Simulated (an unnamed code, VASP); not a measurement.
One calculation of Y, two programs

```xyz
2
Lattice="3.5393 0.0000 0.0000 -1.7696 3.0651 0.0000 0.0000 0.0000 5.5248" Properties=species:S:1:pos:R:3 pbc="T T T"
Y     0.0000    2.0434    1.3812
Y     1.7696    1.0217    4.1436
```

Alike in both runs: task single point; functional LDA; k mesh 15 × 15 × 8; occupations fermi-dirac, width 0.1 eV; no spin polarisation.

```csv
,VASP,unnamed code
version,VASP 6.6.1,unnamed code
potentials or method,"VASP PAW LDA potentials, release 64 (Y_sv)","plane waves (420 eV) with PAW, scalar-relativistic"
plane-wave cutoff (eV),520,420
valence electrons in the cell,22,22
```

The unnamed code gave:

* pressure (GPa): 0.0
* traceless stress, the component that is largest in VASP (GPa): 0.05

Task: Which values does VASP return?

Result: Pressure (GPa): -0.1; traceless stress, the component that is largest in VASP (GPa): 0.07.

The unnamed code warns that its potentials were made for another functional, while VASP's fit it. LDA's correlation is that of Perdew and Zunger in VASP and of Perdew and Wang (1992) in the unnamed code.

How long it took:

|  | VASP | unnamed code |
| --- | --- | --- |
| wall time | not given | 2.8 s |
| run on | 1 core | 2 threads |
| processor | virtual AMD Turin | Intel Xeon Platinum 8259CL (Skylake/Cascade Lake) |
| launch command | `mpirun -np 1 vasp_std > vasp.out` | `dft run input.yaml --threads 2 --pin off --max-ram 5120MiB --backend cpu --events-out ev --progress --plain --runs-dir out` |

Each run was timed once on a shared host, so it is rough. A run may also have computed things that aren't shown. The unnamed code was a development build. These times show the scale of the cost.
